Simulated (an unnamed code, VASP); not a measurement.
TiAgHg2 in VASP and in the unnamed code

```
Ti Ag Hg
1.0
     4.13612    0.00000    0.00000
     0.00000    4.13612    0.00000
     0.00000    0.00000    4.04642
Ti Ag Hg
1 1 2
Direct
  0.50000 0.50000 0.00000
  0.00000 0.00000 0.00000
  0.00000 0.50000 0.50000
  0.50000 0.00000 0.50000
```

Change from the starting cell: volume scaled by 0.99.

Alike in both runs: task single point; functional PBEsol; k mesh 8 × 8 × 8; occupations fermi-dirac, width 0.03 eV; no spin polarisation.

|  | VASP | unnamed code |
| --- | --- | --- |
| version | VASP 6.6.1 | unnamed code |
| potentials or method | VASP PAW PBE potentials, release 64 (Ti_sv, Ag, Hg), cutoff 520 eV | all-electron LAPW, scalar-relativistic |

|  | VASP | unnamed code | unnamed code less VASP |
| --- | --- | --- | --- |
| pressure (GPa) | 9.7 | 9.0 | -0.63 |
| traceless stress, the component that is largest in VASP (GPa) | -1.32 | -1.23 | +0.096 |

VASP's potentials were made for PBE, not for PBEsol. The unnamed code ran all-electron here, and VASP with PAW potentials.

Neither program's run includes spin-orbit coupling.

How long it took:

|  | VASP | unnamed code |
| --- | --- | --- |
| wall time | not given | 173 s |
| run on | 1 core | 1 thread |
| processor | AMD EPYC 9R45 (Zen 5) | Arm Neoverse V2 |
| launch command | `mpirun -np 1 vasp_std > vasp.out` | `dft run input.yaml --threads 1 --pin off --max-ram 4096MiB --backend cpu --events-out ev --progress --plain --runs-dir out` |

Each run was timed once on a host shared with other jobs, which can slow it. A time includes anything else that the run computed. The unnamed code was a development build.
